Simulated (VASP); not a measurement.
Runs of VASP 6.6.1 on CsPbBr3. The structure is that of space group Pm-3m (No. 221), or close to it. The cells are those of the table. The cell was generated, and may not be a known phase.

| task | cell | gap on the mesh (eV) | pressure (GPa) |
| --- | --- | --- | --- |
| relaxation of cell and atoms | relaxed from a = 5.322 Å, 5 atoms | 1.85 | 0.0 |
| single point | a = 6.111 Å, angles 89.6°, 5 atoms | 1.86 | 0.0 |
| single point | a = 6.097 Å, 5 atoms | 1.85 | 0.1 |
| single point | a = 6.104, b = 6.104, c = 6.051 Å, angles 90.0, 90.0, 90.4°, 5 atoms | 1.81 | (a) |

Alike in all rows: level PBE; potentials or basis VASP PAW PBE potentials, release 64 (Cs_sv, Pb_d, Br); no spin polarisation; k mesh 2 × 2 × 2; cutoff (eV) 500; smearing gaussian 0.15 eV.

Problem. Fill in the values left out.

Solution. (a) 0.2.

Caveats: all runs use coarse meshes; spin-orbit coupling is left out, which moves the levels of the heavy elements.

A k mesh can miss the band edges, and the runs leave out spin-orbit coupling on Br, Cs, Pb.

Wall time of the runs with 5 atoms in the input: PBE single point (3 runs), 22 to 28 s each; PBE cell relaxation, 46 s. They ran on one MPI rank of Intel Xeon Platinum 8488C (Sapphire Rapids). The times give a sense of scale, and aren't a controlled comparison. The hosts were shared, so the times are rough.
